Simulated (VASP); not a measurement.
Crystal: HfO2.

```xyz
6
Lattice="-2.0156 2.0156 5.3802 2.0156 -2.0156 5.3802 2.0156 2.0156 -5.3802" Properties=species:S:1:pos:R:3 pbc="T T T"
Hf    0.0000    0.0000    0.0000
Hf    0.0000    2.0156    2.6901
O     0.0000    0.0000    8.5956
O     0.0000    0.0000    2.1648
O     0.0000    2.0156    4.8549
O     0.0000    2.0156    0.5253
```

| Item | Value |
| --- | --- |
| Program | VASP 6.6.1 |
| Task | relaxation of cell and atoms |
| Functional | PBE |
| Potentials or basis | VASP PAW PBE potentials, release 64 (Hf_pv, O) |
| Cutoff | 600 eV |
| k mesh | 8 × 8 × 8 |
| Occupations | gaussian, width 0.02 eV |
| Spin | no spin polarisation |

At the start: pressure -5.5 GPa; volume 14.57 Å³/atom.

Q: How do energy, volume and symmetry change on relaxing?

A: Over 7 steps the energy falls by 8.0 meV/atom and the volume is 14.13 Å³/atom (-3.0 %); space group I4_1/amd (No. 141, to 0.1 Å) before and after.

Step by step:
```csv
step,energy change (eV),largest force (eV/Å),pressure (GPa),volume (Å³)
1,0.0000,0.1209,-5.51,87.43
2,0.0628,0.3890,9.52,81.24
3,-0.0461,0.0565,-0.10,84.93
4,-0.0462,0.0604,0.00,84.88
5,-0.0468,0.0388,0.04,84.84
6,-0.0477,0.0200,0.06,84.74
7,-0.0479,0.0095,-0.03,84.78
```

Final structure:
```
CELL_PARAMETERS angstrom
-2.00237 2.00237 5.28609
2.00237 -2.00237 5.28609
2.00237 2.00237 -5.28609
ATOMIC_POSITIONS crystal
Hf 0.00000 0.00000 0.00000
Hf 0.75000 0.25000 0.50000
O 0.79803 0.79803 0.00000
O 0.20197 0.20197 0.00000
O 0.95197 0.45197 0.50000
O 0.54803 0.04803 0.50000
```

Time and hardware: the PBE cell relaxation behind this (6 atoms in its input) took 23 min on one MPI rank of Intel Xeon Platinum 8375C (Ice Lake). The command was `mpirun -np 1 vasp_std > vasp.out`. The host was shared with other jobs, which can slow a run.
